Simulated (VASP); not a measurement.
# In2SbAs (P-4m2) in VASP: settings compared

Aim: see how the results for In2SbAs move with the level of theory and the settings. Levels: PBE, r2SCAN. Tasks: single point.

Program: VASP 6.6.1. These are calculated values, not measurements. Logs are shortened: lines on timing, memory, paths and dates and some standing lists are left out, and cuts for length are marked.

## Step 1: The cell of the first run

Symmetry: P-4m2, No. 115, tetragonal system. Conventional cell: a = 4.486 Å, b = 4.486 Å, c = 12.638 Å, α = 90.00°, β = 90.00°, γ = 90.00°. As (site symmetry 2mm) has 4 In at 2.68 Å within 3.5 Å. Within 3.5 Å of In (site symmetry -4m2) lie 4 As at 2.68 Å. Within 3.5 Å of In (site symmetry 2mm) lie 2 As at 2.68 Å and 2 Sb at 2.81 Å. Within 3.7 Å of In (site symmetry -4m2) lie 4 Sb at 2.81 Å. Within 3.7 Å of Sb (site symmetry 2mm) lie 4 In at 2.81 Å.

## Step 2: Single point, PBE

INCAR

```
PREC     = Accurate       # precision mode
ENCUT    = 500            # plane-wave cutoff, eV
EDIFF    = 1E-6           # SCF threshold, eV
ISMEAR   = -1             # smearing method
SIGMA    = 0.02           # smearing width, eV
LREAL    = F              # projectors in reciprocal space
LASPH    = T              # aspherical terms in the spheres
NELM     = 120            # most SCF steps
ALGO     = Normal         # electronic algorithm
ISIF     = 2              # what is computed and relaxed
LWAVE    = F              # write WAVECAR
LCHARG   = F              # write CHGCAR
GGA      = PE             # functional
NBANDS   = 46             # bands
GGA_COMPAT= F
```

KPOINTS

```
regular mesh
0
Gamma
  6 6 2
```

POSCAR

```
In2SbAs
1.0
    4.4862188169      0.0000000000      0.0000000000
    0.0000000000      4.4862188169      0.0000000000
    0.0000000000      0.0000000000     12.6375998113
As In Sb
2 4 2
Direct
    0.5000000000      0.0000000000      0.1159327732
    0.0000000000      0.5000000000      0.8840672268
    0.5000000000      0.5000000000      0.0000000000
    0.0000000000      0.0000000000      0.7676791384
    0.5000000000      0.5000000000      0.5000000000
    0.0000000000      0.0000000000      0.2323208616
    0.5000000000      0.0000000000      0.6336725559
    0.0000000000      0.5000000000      0.3663274441
```

Potentials or basis: VASP PAW PBE potentials, release 64 (As, In_d, Sb).

The run is started by

```bash
cat potpaw_PBE.64/As/POTCAR potpaw_PBE.64/In_d/POTCAR potpaw_PBE.64/Sb/POTCAR > POTCAR
mpirun -np 1 vasp_std > vasp.out
```

OUTCAR:

```text
PREC = Accurate
   ENCUT = 500
   EDIFF = 1E-6
   ISMEAR = -1
   LREAL = F
   LASPH = T
   NELM = 120
   ISIF = 2
   GGA = PE

 ion  position               nearest neighbor table
   1  0.500  0.000  0.116-   3 2.68   3 2.68   6 2.68   6 2.68
   2  0.000  0.500  0.884-   3 2.68   3 2.68   4 2.68   4 2.68
   3  0.500  0.500  0.000-   1 2.68   2 2.68   1 2.68   2 2.68
   4  0.000  0.000  0.768-   2 2.68   2 2.68   7 2.81   7 2.81
   5  0.500  0.500  0.500-   7 2.81   8 2.81   7 2.81   8 2.81
   6  0.000  0.000  0.232-   1 2.68   1 2.68   8 2.81   8 2.81
   7  0.500  0.000  0.634-   5 2.81   5 2.81   4 2.81   4 2.81
   8  0.000  0.500  0.366-   5 2.81   5 2.81   6 2.81   6 2.81

  LATTYP: Found a simple tetragonal cell.
 ALAT       =     4.4862188169
 C/A-ratio  =     2.8169824806

  Lattice vectors:

 A1 = (   4.4862188169,   0.0000000000,   0.0000000000)
 A2 = (   0.0000000000,   4.4862188169,   0.0000000000)
 A3 = (   0.0000000000,   0.0000000000,  12.6375998113)

Analysis of symmetry for initial positions (statically):
=====================================================================
 Subroutine PRICEL returns:
 Original cell was already a primitive cell.

 Routine SETGRP: Setting up the symmetry group for a
 simple tetragonal supercell.

 Subroutine GETGRP returns: Found  8 space group operations
 (whereof  8 operations were pure point group operations)
 out of a pool of 16 trial point group operations.

The static configuration has the point symmetry D_2d.

Analysis of symmetry for dynamics (positions and initial velocities):
=====================================================================
 Subroutine PRICEL returns:
 Original cell was already a primitive cell.

 Routine SETGRP: Setting up the symmetry group for a
 simple tetragonal supercell.

 Subroutine GETGRP returns: Found  8 space group operations
 (whereof  8 operations were pure point group operations)
 out of a pool of 16 trial point group operations.

The dynamic configuration has the point symmetry D_2d.

 Subroutine INISYM returns: Found  8 space group operations
 (whereof  8 operations are pure point group operations),
 and found     1 'primitive' translations

----------------------------------------------------------------------------------------

                                     Primitive cell

  volume of cell :     254.3463

  direct lattice vectors                    reciprocal lattice vectors
     4.486218817  0.000000000  0.000000000     0.222904865  0.000000000  0.000000000
     0.000000000  4.486218817  0.000000000     0.000000000  0.222904865  0.000000000
     0.000000000  0.000000000 12.637599811     0.000000000  0.000000000  0.079128950

  length of vectors
     4.486218817  4.486218817 12.637599811     0.222904865  0.222904865  0.079128950

  position of ions in fractional coordinates (direct lattice)
     0.500000000  0.000000000  0.115932773
     0.000000000  0.500000000  0.884067227
     0.500000000  0.500000000  0.000000000
     0.000000000  0.000000000  0.767679138
     0.500000000  0.500000000  0.500000000
     0.000000000  0.000000000  0.232320862
     0.500000000  0.000000000  0.633672556
     0.000000000  0.500000000  0.366327444

  ion indices of the primitive-cell ions
   primitive index   ion index
                 1           1
                 2           2
                 3           3
                 4           4
                 5           5
                 6           6
                 7           7
                 8           8

----------------------------------------------------------------------------------------

 KPOINTS: regular mesh

Automatic generation of k-mesh.
 Grid dimensions read from file:
 generate k-points for:    6    6    2

 Generating k-lattice:

  Cartesian coordinates                     Fractional coordinates (reciprocal lattice)
     0.037150811  0.000000000  0.000000000     0.166666667  0.000000000  0.000000000
     0.000000000  0.037150811  0.000000000     0.000000000  0.166666667  0.000000000
     0.000000000  0.000000000  0.039564475     0.000000000  0.000000000  0.500000000

  Length of vectors
     0.037150811  0.037150811  0.039564475

  Shift w.r.t. Gamma in fractional coordinates (k-lattice)
     0.000000000  0.000000000  0.000000000

 Subroutine IBZKPT returns following result:
 ===========================================

 Found     20 irreducible k-points:

 Following reciprocal coordinates:
            Coordinates               Weight
  0.000000  0.000000  0.000000      1.000000
  0.166667  0.000000  0.000000      4.000000
  0.333333  0.000000  0.000000      4.000000
  0.500000  0.000000  0.000000      2.000000
  0.166667  0.166667  0.000000      4.000000
  0.333333  0.166667  0.000000      8.000000
[... 12 lines left out ...]
  0.500000  0.333333  0.500000      4.000000
  0.500000  0.500000  0.500000      1.000000
[... 42 lines left out ...]
   LORBIT       =      0    0 simple, 1 ext, 2 COOP (PROOUT), +10 PAW based schemes
   GGA     = PE    functional components
   LHFCALC =     F    Hartree Fock is set to
   AEXX    =    0.0000 exact exchange contribution
   IVDW    =     0    specifies the selected vdW correction
   LEPSILON=     F    determine dielectric tensor
   LRPA    =     F    only Hartree local field effects (RPA)
 non-spin polarized calculation
  energy-cutoff  :      500.00
  volume of cell :      254.35
 maximum number of plane-waves:      6504
 NGX is ok and might be reduce to    36
   NGX = 17   NGY = 17   NGZ = 47

 number of electron      72.0000029 magnetization

 Free energy of the ion-electron system (eV)
  ---------------------------------------------------
  ext. energy  EPLUGINS =         0.00000000
  ---------------------------------------------------
  free energy    TOTEN  =       -29.12932976 eV

  energy without entropy =      -29.12838605  energy(sigma->0) =      -29.12885790

 E-fermi :   4.5887     XC(G=0):  -8.7416

 val. band max:        4.5863990478   @ k =   0.0000   0.0000   0.0000
 cond. band min:       5.0945959264   @ k =   0.5000   0.0000   0.0000
 fundamental gap:      0.5081968786
 Fermi energy:         4.5887212635

 k-point     1 :       0.0000    0.0000    0.0000
  band No.  band energies     occupation
      1     -10.0774      2.00000
      2      -9.9925      2.00000
      3      -9.9661      2.00000
      4      -9.9606      2.00000
      5      -9.9606      2.00000
      6      -9.9242      2.00000
[... 38 lines left out ...]
     45       7.9162      0.00000
     46       7.9749      0.00000

 k-point     2 :       0.1667    0.0000    0.0000
  band No.  band energies     occupation
      1     -10.0716      2.00000
      2     -10.0021      2.00000
      3      -9.9677      2.00000
      4      -9.9584      2.00000
      5      -9.9570      2.00000
      6      -9.9202      2.00000
[... 38 lines left out ...]
     45       8.0788      0.00000
     46       8.5948      0.00000

 k-point     3 :       0.3333    0.0000    0.0000
  band No.  band energies     occupation
      1     -10.0615      2.00000
      2     -10.0249      2.00000
      3      -9.9740      2.00000
      4      -9.9543      2.00000
      5      -9.9538      2.00000
      6      -9.9193      2.00000
[... 38 lines left out ...]
     45       9.0367      0.00000
     46       9.1007      0.00000

 k-point     4 :       0.5000    0.0000    0.0000
  band No.  band energies     occupation
      1     -10.0559      2.00000
      2     -10.0387      2.00000
      3      -9.9785      2.00000
      4      -9.9563      2.00000
      5      -9.9513      2.00000
      6      -9.9210      2.00000
[... 724 lines left out ...]
     45       9.3379      0.00000
     46       9.5469      0.00000

 k-point    19 :       0.5000    0.3333    0.5000
  band No.  band energies     occupation
      1     -10.0769      2.00000
      2     -10.0736      2.00000
      3      -9.9921      2.00000
      4      -9.9880      2.00000
      5      -9.9203      2.00000
      6      -9.9004      2.00000
[... 38 lines left out ...]
     45      10.0059      0.00000
     46      10.1706      0.00000

 k-point    20 :       0.5000    0.5000    0.5000
  band No.  band energies     occupation
      1     -10.0842      2.00000
      2     -10.0842      2.00000
      3      -9.9969      2.00000
      4      -9.9969      2.00000
      5      -9.9092      2.00000
      6      -9.8941      2.00000
[... 38 lines left out ...]
     45      10.9490      0.00000
     46      11.1007      0.00000

------------------------ aborting loop because EDIFF is reached ----------------------------------------

  FORCE on cell =-STRESS in cart. coord.  units (eV):
  Direction    XX          YY          ZZ          XY          YZ          ZX
  --------------------------------------------------------------------------------------
  -------------------------------------------------------------------------------------
  Total        2.6857393      2.6857393      2.6262320      0.0000000      0.0000000      0.0000000
  in kB       16.9179963     16.9179963     16.5431484      0.0000000      0.0000000      0.0000000
  external PRESSURE =      16.7930470 kB  Pullay stress =       0.0000000 kB

 VOLUME and BASIS-vectors are now :
 -----------------------------------------------------------------------------
  energy-cutoff  :      500.00
  volume of cell :      254.35
      direct lattice vectors                 reciprocal lattice vectors
     4.486218817  0.000000000  0.000000000     0.222904865  0.000000000  0.000000000
     0.000000000  4.486218817  0.000000000     0.000000000  0.222904865  0.000000000
     0.000000000  0.000000000 12.637599811     0.000000000  0.000000000  0.079128950

 POSITION                                       TOTAL-FORCE (eV/Angst)
 -----------------------------------------------------------------------------------
      2.24311      0.00000      1.46511         0.000000     -0.000000      0.009873
      0.00000      2.24311     11.17249         0.000000     -0.000000     -0.009873
      2.24311      2.24311      0.00000         0.000000      0.000000      0.000000
      0.00000      0.00000      9.70162         0.000000     -0.000000     -0.008573
      2.24311      2.24311      6.31880         0.000000     -0.000000      0.000000
      0.00000      0.00000      2.93598         0.000000     -0.000000      0.008573
      2.24311      0.00000      8.00810        -0.000000     -0.000000     -0.004065
      0.00000      2.24311      4.62950         0.000000     -0.000000      0.004065
 -----------------------------------------------------------------------------------
    total drift:                                0.000000      0.000000      0.000000

  FREE ENERGIE OF THE ION-ELECTRON SYSTEM (eV)
  ---------------------------------------------------
  free  energy   TOTEN  =       -29.1293297591 eV

  energy  without entropy=      -29.1283860482  energy(sigma->0) =      -29.12885790
```

Wall time 6.1 min (1 thread of Oxide Virtual Turin-like, shared host); peak memory 0.43 GiB.

What came out:

| Quantity | Value |
| --- | --- |
| Free energy | -29.1293 eV |
| Pressure | 1.7 GPa |
| Largest force | 0.010 eV/Å |
| Band gap on the k mesh | zero (filled and empty bands touch) |

Forces on the atoms (eV/Å):
```
As   0.000  0.000  0.010
As   0.000  0.000 -0.010
In   0.000  0.000  0.000
In   0.000  0.000 -0.009
In   0.000  0.000  0.000
In   0.000  0.000  0.009
Sb   0.000  0.000 -0.004
Sb   0.000  0.000  0.004
```

Caveat: semilocal functionals underestimate gaps, and a narrow one can read as zero; spin-orbit coupling is left out, which moves the levels of the heavy elements.

## Step 3: Single point, PBE

This run uses another cell than the first one, of 32.98 Å³/atom.

INCAR

```
ALGO     = Normal         # electronic algorithm
EDIFF    = 1E-6           # SCF threshold, eV
ENCUT    = 500            # plane-wave cutoff, eV
GGA      = PE             # functional
GGA_COMPAT= F            
ISIF     = 2              # what is computed and relaxed
ISMEAR   = -1             # smearing method
LASPH    = T              # aspherical terms in the spheres
LCHARG   = T              # write CHGCAR
LELF     = T              # ELF
LREAL    = F              # projectors in reciprocal space
LVHAR    = T            
LWAVE    = F              # write WAVECAR
NBANDS   = 46             # bands
NELM     = 120            # most SCF steps
PREC     = Accurate       # precision mode
SIGMA    = 0.02           # smearing width, eV
```

KPOINTS

```
k-points
0
Gamma
  6 6 2
```

POSCAR

```
In2SbAs
1.0
    4.5429402546      0.0000000000      0.0000000000
    0.0000000000      4.5429402546      0.0000000000
    0.0000000000      0.0000000000     12.7849304564
As In Sb
2 4 2
Direct
    0.5000000000      0.0000000000      0.1161808607
    0.0000000000      0.5000000000      0.8838191393
    0.5000000000      0.5000000000      0.0000000000
    0.0000000000      0.0000000000      0.7673347981
    0.5000000000      0.5000000000      0.5000000000
    0.0000000000      0.0000000000      0.2326652019
    0.5000000000      0.0000000000      0.6334881808
    0.0000000000      0.5000000000      0.3665118192
```

Potentials or basis: VASP PAW PBE potentials, release 64 (As, In_d, Sb).

The run is started by

```bash
cat potpaw_PBE.64/As/POTCAR potpaw_PBE.64/In_d/POTCAR potpaw_PBE.64/Sb/POTCAR > POTCAR
mpirun -np 1 vasp_std > vasp.out
```

Run time: 5.4 min. Hardware: 1 thread of Oxide Virtual Turin-like, shared host; peak memory 0.43 GiB.

It converged, with:

```yaml
Free_energy: -29.1786 eV
Pressure: 0.0 GPa
Largest_force: 0.009 eV/Å
Band_gap_on_the_k_mesh: zero (filled and empty bands touch)
```

Forces on the atoms (eV/Å):
```
As   0.000  0.000  0.000
As   0.000  0.000  0.000
In   0.000  0.000  0.000
In   0.000  0.000 -0.009
In   0.000  0.000  0.000
In   0.000  0.000  0.009
Sb   0.000  0.000  0.000
Sb   0.000  0.000  0.000
```

Levels at points of the mesh, in eV from the Fermi level:
| k point | band 32 | band 33 | band 34 | band 35 | band 36 | band 37 | band 38 | band 39 | band 40 | band 41 |
| --- | --- | --- | --- | --- | --- | --- | --- | --- | --- | --- |
| (0.00, 0.00, 0.00) | -1.24 | -1.24 | -0.69 | -0.08 | 0.00 | 0.00 | 1.43 | 1.43 | 1.83 | 1.95 |
| (0.50, 0.00, 0.00) | -1.36 | -0.96 | -0.96 | -0.65 | -0.64 | 0.45 | 0.48 | 2.08 | 2.11 | 4.00 |
| (0.50, 0.50, 0.00) | -2.59 | -2.12 | -2.12 | -2.11 | -2.11 | 1.48 | 1.48 | 1.59 | 1.59 | 3.45 |
| (0.00, 0.00, 0.50) | -1.75 | -0.73 | -0.73 | -0.30 | -0.30 | 1.24 | 1.30 | 1.37 | 1.44 | 2.03 |
| (0.50, 0.00, 0.50) | -1.78 | -1.37 | -1.36 | -0.65 | -0.64 | 1.14 | 1.23 | 1.59 | 1.69 | 3.71 |
| (0.50, 0.50, 0.50) | -2.45 | -2.38 | -2.37 | -2.28 | -2.28 | 2.16 | 2.21 | 2.21 | 2.22 | 2.40 |

Caveat: semilocal functionals underestimate gaps, and a narrow one can read as zero; spin-orbit coupling is left out, which moves the levels of the heavy elements.

## Step 4: Single point, r2SCAN

POSCAR

```
In2SbAs
1.0
    4.4862188169      0.0000000000      0.0000000000
    0.0000000000      4.4862188169      0.0000000000
    0.0000000000      0.0000000000     12.6375998113
As In Sb
2 4 2
Direct
    0.5000000000      0.0000000000      0.1159327732
    0.0000000000      0.5000000000      0.8840672268
    0.5000000000      0.5000000000      0.0000000000
    0.0000000000      0.0000000000      0.7676791384
    0.5000000000      0.5000000000      0.5000000000
    0.0000000000      0.0000000000      0.2323208616
    0.5000000000      0.0000000000      0.6336725559
    0.0000000000      0.5000000000      0.3663274441
```

INCAR.step1

```
SYSTEM = In2SbAs
  PREC = Accurate
  ENCUT = 550
  ISMEAR = -1
  SIGMA = 0.02
  LREAL = .False.
  LASPH = .True.
  NELM = 120
  NBANDS = 46
  GGA = PE
  ALGO = Normal
  EDIFF = 1E-5
  LWAVE = .True.
  LCHARG = .False.
  GGA_COMPAT = .False.
```

INCAR.step2

```
SYSTEM = In2SbAs
  PREC = Accurate
  ENCUT = 550
  EDIFF = 1E-6
  ISMEAR = -1
  SIGMA = 0.02
  LREAL = .False.
  LASPH = .True.
  NELM = 120
  ALGO = Normal
  ISIF = 2
  LWAVE = .False.
  LCHARG = .False.
  METAGGA = R2SCAN
  LMIXTAU = .True.
  NBANDS = 46
  ISTART = 1
  GGA_COMPAT = .False.
```

KPOINTS

```
regular mesh
0
Gamma
  6 6 2
  0 0 0
```

The run is started by

```bash
cat potpaw_PBE.64/As/POTCAR potpaw_PBE.64/In_d/POTCAR potpaw_PBE.64/Sb/POTCAR > POTCAR
cp INCAR.step1 INCAR
mpirun -np 1 vasp_std > vasp.out
cp INCAR.step2 INCAR
mpirun -np 1 vasp_std > vasp.out
```

It took 16 min on 1 thread of Oxide Virtual Turin-like, shared host; peak memory 0.49 GiB.

Results (log left out):

| Item | Value |
| --- | --- |
| Free energy | -173.4688 eV |
| Pressure | 0.0 GPa |
| Band gap on the k mesh | zero (filled and empty bands touch) |

Forces in eV/Å, atoms in the order of the input:
```
As   0.000  0.000  0.001
As   0.000  0.000 -0.001
In   0.000  0.000  0.000
In   0.000  0.000  0.003
In   0.000  0.000  0.000
In   0.000  0.000 -0.003
Sb   0.000  0.000  0.002
Sb   0.000  0.000 -0.002
```

Levels at points of the mesh, in eV from the Fermi level:
| k point | band 34 | band 35 | band 36 | band 37 | band 38 | band 39 |
| --- | --- | --- | --- | --- | --- | --- |
| (0.00, 0.00, 0.00) | -0.12 | -0.10 | 0.00 | 0.00 | 1.61 | 1.66 |
| (0.50, 0.00, 0.00) | -1.06 | -0.70 | -0.69 | 0.81 | 0.84 | 2.48 |
| (0.50, 0.50, 0.00) | -2.32 | -2.31 | -2.31 | 1.66 | 1.66 | 1.82 |
| (0.00, 0.00, 0.50) | -0.81 | -0.33 | -0.33 | 1.56 | 1.57 | 1.63 |
| (0.50, 0.00, 0.50) | -1.49 | -0.70 | -0.70 | 1.48 | 1.58 | 1.99 |
| (0.50, 0.50, 0.50) | -2.59 | -2.50 | -2.50 | 2.44 | 2.44 | 2.44 |

Caveat: semilocal functionals underestimate gaps, and a narrow one can read as zero; the PAW data sets were made with another functional, which shifts forces and pressure a little; spin-orbit coupling is left out, which moves the levels of the heavy elements.

## Step 5: Overview

| level | cell | cutoff (eV) | gap on the mesh (eV) | pressure (GPa) | largest force (eV/Å) |
| --- | --- | --- | --- | --- | --- |
| PBE | a = 4.486, b = 4.486, c = 12.638 Å, 8 atoms, atomic positions A | 500 | none | 1.7 | 0.01 |
| PBE | a = 4.543, b = 4.543, c = 12.785 Å, 8 atoms, atomic positions B | 500 | none | 0.0 | 0.01 |
| r2SCAN | a = 4.486, b = 4.486, c = 12.638 Å, 8 atoms, atomic positions A | 550 | none | 0.0 | - |

Alike in all rows: task single point; potentials or basis VASP PAW PBE potentials, release 64 (As, In_d, Sb); no spin polarisation; k mesh 6 × 6 × 2; smearing fermi-dirac 0.02 eV.

Caveats: semilocal functionals underestimate gaps, and a narrow one can read as zero; spin-orbit coupling is left out, which moves the levels of the heavy elements; the PAW data sets were made with another functional, which shifts forces and pressure a little (at least some runs).

Absolute energies hang on the potentials; compare differences alone.

The gap in the log of VASP goes by the Fermi energy; the results here count the filled bands.